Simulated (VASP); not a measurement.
# La3RuN4 (P4mm) in VASP: single point with PBE

Aim: the single point of La3RuN4 with PBE.

Program: VASP 6.6.1. These are calculated values, not measurements. Logs are shortened: lines on timing, memory, paths and dates and some standing lists are left out, and cuts for length are marked.

## Step 1: The cell of the first run

The structure is tetragonal, space group P4mm (No. 99). The conventional cell has a = 4.066 Å, b = 4.066 Å, c = 10.551 Å, α = 90.00°, β = 90.00°, γ = 90.00°. La (site symmetry 4mm) has 4 N at 2.32 Å within 3.1 Å. Within 3.3 Å of La (site symmetry 4mm) lie 8 N at 2.38 to 3.21 Å. Within 3.2 Å of La (site symmetry 4mm) lie 4 N at 2.41 Å and 4 Ru at 3.16 Å. Ru (site symmetry 4mm) has 4 N at 2.03 Å within 2.7 Å. N (site symmetry 2mm) has 2 Ru at 2.03 Å and 2 La at 2.41 Å within 2.7 Å. N (site symmetry 2mm) has 4 La at 2.32 to 2.38 Å and 4 N at 2.88 Å within 3.1 Å.

## Step 2: Single point, PBE

INCAR

```
SYSTEM = La3RuN4
PREC = Accurate ; ENCUT = 520
EDIFF = 1E-6 ; ISMEAR = 0
SIGMA = 0.1 ; LREAL = .False.
LASPH = .True. ; NELM = 60
ALGO = Normal ; ISIF = 2
LWAVE = .False. ; LCHARG = .True.
GGA = PE ; LELF = .True.
LVHAR = .True. ; NBANDS = 44
```

KPOINTS

```
regular mesh
0
Gamma
  8 8 4
  0 0 0
```

POSCAR

```
La3RuN4
1.0
    4.0664754550      0.0000000000      0.0000000000
    0.0000000000      4.0664754550      0.0000000000
    0.0000000000      0.0000000000     10.5511839779
La Ru N
3 1 4
Direct
    0.0000000000      0.0000000000      0.5492442470
    0.5000000000      0.5000000000      0.3253454006
    0.5000000000      0.5000000000      0.9670925950
    0.0000000000      0.0000000000      0.0910797293
    0.5000000000      0.0000000000      0.0903742746
    0.5000000000      0.0000000000      0.4432452444
    0.0000000000      0.5000000000      0.0903742746
    0.0000000000      0.5000000000      0.4432452444
```

Potentials or basis: VASP PAW PBE potentials, release 64 (La, Ru_pv, N).

Command:

```bash
$ cat potpaw_PBE.64/La/POTCAR potpaw_PBE.64/Ru_pv/POTCAR potpaw_PBE.64/N/POTCAR > POTCAR
$ mpirun -np 1 vasp_std > vasp.out
```

OUTCAR:

```text
SYSTEM = La3RuN4
   PREC = Accurate
   ENCUT = 520
   EDIFF = 1E-6
   ISMEAR = 0
   LREAL = .False.
   LASPH = .True.
   NELM = 60
   ISIF = 2
   GGA = PE

 ion  position               nearest neighbor table
   1  0.000  0.000  0.549-   6 2.32   8 2.32   8 2.32   6 2.32
   2  0.500  0.500  0.325-   6 2.38   8 2.38   6 2.38   8 2.38
   3  0.500  0.500  0.967-   5 2.41   7 2.41   5 2.41   7 2.41   4 3.16   4 3.16   4 3.16   4 3.16

   4  0.000  0.000  0.091-   5 2.03   7 2.03   7 2.03   5 2.03   3 3.16   3 3.16   3 3.16   3 3.16

   5  0.500  0.000  0.090-   4 2.03   4 2.03   3 2.41   3 2.41
   6  0.500  0.000  0.443-   1 2.32   1 2.32   2 2.38   2 2.38
   7  0.000  0.500  0.090-   4 2.03   4 2.03   3 2.41   3 2.41
   8  0.000  0.500  0.443-   1 2.32   1 2.32   2 2.38   2 2.38

  LATTYP: Found a simple tetragonal cell.
 ALAT       =     4.0664754550
 C/A-ratio  =     2.5946754369

  Lattice vectors:

 A1 = (   4.0664754550,   0.0000000000,   0.0000000000)
 A2 = (   0.0000000000,   4.0664754550,   0.0000000000)
 A3 = (   0.0000000000,   0.0000000000,  10.5511839779)

Analysis of symmetry for initial positions (statically):
=====================================================================
 Subroutine PRICEL returns:
 Original cell was already a primitive cell.

 Routine SETGRP: Setting up the symmetry group for a
 simple tetragonal supercell.

 Subroutine GETGRP returns: Found  8 space group operations
 (whereof  8 operations were pure point group operations)
 out of a pool of 16 trial point group operations.

The static configuration has the point symmetry C_4v.

Analysis of symmetry for dynamics (positions and initial velocities):
=====================================================================
 Subroutine PRICEL returns:
 Original cell was already a primitive cell.

 Routine SETGRP: Setting up the symmetry group for a
 simple tetragonal supercell.

 Subroutine GETGRP returns: Found  8 space group operations
 (whereof  8 operations were pure point group operations)
 out of a pool of 16 trial point group operations.

The dynamic configuration has the point symmetry C_4v.

 Subroutine INISYM returns: Found  8 space group operations
 (whereof  8 operations are pure point group operations),
 and found     1 'primitive' translations

----------------------------------------------------------------------------------------

                                     Primitive cell

  volume of cell :     174.4767

  direct lattice vectors                    reciprocal lattice vectors
     4.066475455  0.000000000  0.000000000     0.245913202  0.000000000  0.000000000
     0.000000000  4.066475455  0.000000000     0.000000000  0.245913202  0.000000000
     0.000000000  0.000000000 10.551183978     0.000000000  0.000000000  0.094776094

  length of vectors
     4.066475455  4.066475455 10.551183978     0.245913202  0.245913202  0.094776094

  position of ions in fractional coordinates (direct lattice)
     0.000000000  0.000000000  0.549244247
     0.500000000  0.500000000  0.325345401
     0.500000000  0.500000000  0.967092595
     0.000000000  0.000000000  0.091079729
     0.500000000  0.000000000  0.090374275
     0.500000000  0.000000000  0.443245244
     0.000000000  0.500000000  0.090374275
     0.000000000  0.500000000  0.443245244

  ion indices of the primitive-cell ions
   primitive index   ion index
                 1           1
                 2           2
                 3           3
                 4           4
                 5           5
                 6           6
                 7           7
                 8           8

----------------------------------------------------------------------------------------

 KPOINTS: regular mesh

Automatic generation of k-mesh.
 Grid dimensions read from file:
 generate k-points for:    8    8    4

 Generating k-lattice:

  Cartesian coordinates                     Fractional coordinates (reciprocal lattice)
     0.030739150  0.000000000  0.000000000     0.125000000  0.000000000  0.000000000
     0.000000000  0.030739150  0.000000000     0.000000000  0.125000000  0.000000000
     0.000000000  0.000000000  0.023694023     0.000000000  0.000000000  0.250000000

  Length of vectors
     0.030739150  0.030739150  0.023694023

  Shift w.r.t. Gamma in fractional coordinates (k-lattice)
     0.000000000  0.000000000  0.000000000

 Subroutine IBZKPT returns following result:
 ===========================================

 Found     45 irreducible k-points:

 Following reciprocal coordinates:
            Coordinates               Weight
  0.000000  0.000000  0.000000      1.000000
  0.125000  0.000000  0.000000      4.000000
  0.250000  0.000000  0.000000      4.000000
  0.375000  0.000000  0.000000      4.000000
  0.500000  0.000000  0.000000      2.000000
  0.125000  0.125000  0.000000      4.000000
[... 16 lines left out ...]
  0.375000  0.125000  0.250000     16.000000
  0.500000  0.125000  0.250000      8.000000
 [... further k-points ...]
   k-points           NKPTS =     45   k-points in BZ     NKDIM =     45   number of bands    NBANDS=     44
   number of dos      NEDOS =    301   number of ions     NIONS =      8
   total plane-waves  NPLWV =  72000
   dimension x,y,z NGX =    30 NGY =   30 NGZ =   80
   dimension x,y,z NGXF=    60 NGYF=   60 NGZF=  160
   ions per type =               3   1   4
   NGX,Y,Z   is equivalent  to a cutoff of  12.26, 12.26, 12.60 a.u.
   NGXF,Y,Z  is equivalent  to a cutoff of  24.53, 24.53, 25.21 a.u.
 SYSTEM =  La3RuN4
   PREC   = accura    normal or accurate (medium, high low for compatibility)
   ISTART =      0    job   : 0-new  1-cont  2-samecut
   ICHARG =      2    charge: 1-file 2-atom 10-const
   ISPIN  =      1    spin polarized calculation?
   LNONCOLLINEAR =      F non collinear calculations
   LSORBIT =      F    spin-orbit coupling
   LASPH  =      T    aspherical Exc in radial PAW
   ENCUT  =  520.0 eV  38.22 Ry    6.18 a.u.   7.56  7.56 19.62*2*pi/ulx,y,z
   NELM   =     60;   NELMIN=  2; NELMDL= -5     # of ELM steps
   EDIFF  = 0.1E-05   stopping-criterion for ELM
   LREAL  =      F    real-space projection
   EDIFFG = 0.1E-04   stopping-criterion for IOM
   NSW    =      0    number of steps for IOM
   IBRION =     -1    ionic relax: 0-MD 1-quasi-New 2-CG
   NFREE  =      0    steps in history (QN), initial steepest desc. (CG)
   ISIF   =      2    stress and relaxation
   ISYM   =      2    0-nonsym 1-usesym 2-fastsym
   POTIM  = 0.5000    time-step for ionic-motion
   TEBEG  =    0.0;   TEEND  =   0.0 temperature during run
   PSTRESS=    0.0 pullay stress
   NELECT =      67.0000    total number of electrons
   NUPDOWN=      -1.0000    fix difference up-down
   EMIN   =  10.00;   EMAX   =-10.00  energy-range for DOS
   EFERMI =   0.00;   METHOD = LEGACY
   ISMEAR =     0;   SIGMA  =   0.10  broadening in eV -4-tet -1-fermi 0-gaus
   EFERMI_NEDOS =   21; number of points for ismear=-14 and -15
   IALGO  =     38    algorithm
   IMIX   =      4    mixing-type and parameters
     AMIX     =   0.40;   BMIX     =  1.00
     AMIX_MAG =   1.60;   BMIX_MAG =  1.00
  volume/ion in A,a.u.               =      21.81       147.18
  Fermi-wavevector in a.u.,A,eV,Ry     =   1.189928  2.248637 19.264871  1.415928
  Thomas-Fermi vector in A             =   2.326024
   LORBIT       =      0    0 simple, 1 ext, 2 COOP (PROOUT), +10 PAW based schemes
   GGA     = PE    functional components
   LHFCALC =     F    Hartree Fock is set to
   AEXX    =    0.0000 exact exchange contribution
   IVDW    =     0    specifies the selected vdW correction
   LEPSILON=     F    determine dielectric tensor
   LRPA    =     F    only Hartree local field effects (RPA)
 non-spin polarized calculation
 Gauss-broadening in eV      SIGMA  =   0.10
  energy-cutoff  :      520.00
  volume of cell :      174.48
 maximum number of plane-waves:      4729
   NGX = 15   NGY = 15   NGZ = 39

 number of electron      67.0000008 magnetization

 Free energy of the ion-electron system (eV)
  ---------------------------------------------------
  ext. energy  EPLUGINS =         0.00000000
  ---------------------------------------------------
  free energy    TOTEN  =       -62.86447086 eV

  energy without entropy =      -62.83679147  energy(sigma->0) =      -62.85063116

 E-fermi :   5.9201     XC(G=0):  -9.3293

 val. band max:        5.8968733001   @ k =   0.2500   0.1250   0.0000
 cond. band min:       5.9309835476   @ k =   0.3750   0.1250   0.5000
 fundamental gap:      0.0341102475
 Fermi energy:         5.9200995811

 k-point     1 :       0.0000    0.0000    0.0000
  band No.  band energies     occupation
      1     -37.5465      2.00000
      2     -37.5465      2.00000
      3     -36.8031      2.00000
      4     -26.3083      2.00000
      5     -24.8479      2.00000
      6     -24.6086      2.00000
[... 36 lines left out ...]
     43       8.8282      0.00000
     44       9.0359      0.00000

 k-point     2 :       0.1250    0.0000    0.0000
  band No.  band energies     occupation
      1     -37.5480      2.00000
      2     -37.5464      2.00000
      3     -36.8029      2.00000
      4     -26.3019      2.00000
      5     -24.8341      2.00000
      6     -24.6101      2.00000
[... 36 lines left out ...]
     43       8.8044      0.00000
     44       9.0491      0.00000

 k-point     3 :       0.2500    0.0000    0.0000
  band No.  band energies     occupation
      1     -37.5517      2.00000
      2     -37.5461      2.00000
      3     -36.8026      2.00000
      4     -26.2864      2.00000
      5     -24.7979      2.00000
      6     -24.6167      2.00000
[... 36 lines left out ...]
     43       8.8790      0.00000
     44       9.0544      0.00000

 k-point     4 :       0.3750    0.0000    0.0000
  band No.  band energies     occupation
      1     -37.5554      2.00000
      2     -37.5458      2.00000
      3     -36.8023      2.00000
      4     -26.2709      2.00000
      5     -24.7538      2.00000
      6     -24.6308      2.00000
[... 882 lines left out ...]
     43       8.9185      0.00000
     44       8.9931      0.00000

 k-point    23 :       0.3750    0.1250    0.2500
  band No.  band energies     occupation
      1     -37.5552      2.00000
      2     -37.5473      2.00000
      3     -36.8021      2.00000
      4     -26.2656      2.00000
      5     -24.7451      2.00000
      6     -24.6270      2.00000
[... 36 lines left out ...]
     43       8.8438      0.00000
     44       9.0156      0.00000

 k-point    24 :       0.5000    0.1250    0.2500
  band No.  band energies     occupation
      1     -37.5568      2.00000
      2     -37.5471      2.00000
      3     -36.8020      2.00000
      4     -26.2593      2.00000
      5     -24.7233      2.00000
      6     -24.6363      2.00000
[... 36 lines left out ...]
     43       8.7950      0.00000
     44       9.0956      0.00000

 [... further k-points ...]

------------------------ aborting loop because EDIFF is reached ----------------------------------------

  FORCE on cell =-STRESS in cart. coord.  units (eV):
  Direction    XX          YY          ZZ          XY          YZ          ZX
  --------------------------------------------------------------------------------------
  -------------------------------------------------------------------------------------
  Total       -0.1184214     -0.1184214     -0.2129528      0.0000000     -0.0000000      0.0000000
  in kB       -1.0874349     -1.0874349     -1.9554938      0.0000000     -0.0000000      0.0000000
  external PRESSURE =      -1.3767878 kB  Pullay stress =       0.0000000 kB

 VOLUME and BASIS-vectors are now :
 -----------------------------------------------------------------------------
  energy-cutoff  :      520.00
  volume of cell :      174.48
      direct lattice vectors                 reciprocal lattice vectors
     4.066475455  0.000000000  0.000000000     0.245913202  0.000000000  0.000000000
     0.000000000  4.066475455  0.000000000     0.000000000  0.245913202  0.000000000
     0.000000000  0.000000000 10.551183978     0.000000000  0.000000000  0.094776094

 POSITION                                       TOTAL-FORCE (eV/Angst)
 -----------------------------------------------------------------------------------
      0.00000      0.00000      5.79518        -0.000000     -0.000000     -0.010442
      2.03324      2.03324      3.43278        -0.000000     -0.000000      0.015395
      2.03324      2.03324     10.20397        -0.000000      0.000000      0.018032
      0.00000      0.00000      0.96100        -0.000000      0.000000      0.005380
      2.03324      0.00000      0.95356        -0.000000     -0.000000     -0.008614
      2.03324      0.00000      4.67676        -0.000000     -0.000000     -0.005569
      0.00000      2.03324      0.95356         0.000000     -0.000000     -0.008614
      0.00000      2.03324      4.67676        -0.000000     -0.000000     -0.005569
 -----------------------------------------------------------------------------------
    total drift:                                0.000000      0.000000      0.003803

  FREE ENERGIE OF THE ION-ELECTRON SYSTEM (eV)
  ---------------------------------------------------
  free  energy   TOTEN  =       -62.8644708568 eV

  energy  without entropy=      -62.8367914729  energy(sigma->0) =      -62.85063116
```

It took 10 min on 1 thread of Intel Xeon Platinum 8259CL at 2.50GHz (Skylake/Cascade Lake), shared host; peak memory 0.48 GiB.

What came out:

* Free energy: -62.8645 eV
* Pressure: -0.1 GPa
* Largest force: 0.018 eV/Å
* Band gap on the k mesh: zero (an odd number of electrons rules out a gap without spin polarisation)

Forces in eV/Å, atoms in the order of the input:
```
La   0.000  0.000 -0.010
La   0.000  0.000  0.015
La   0.000  0.000  0.018
Ru   0.000  0.000  0.005
N    0.000  0.000 -0.009
N    0.000  0.000 -0.006
N    0.000  0.000 -0.009
N    0.000  0.000 -0.006
```

Stress tensor (GPa, compression positive):
```
-0.11  0.00  0.00
 0.00 -0.11  0.00
 0.00  0.00 -0.20
```

Caveat: spin-orbit coupling is left out, which moves the levels of the heavy elements; an odd number of electrons without spin polarisation forces a metal; a magnetic or distorted state may lie lower.

The gap in the log of VASP goes by the Fermi energy; the results here count the filled bands.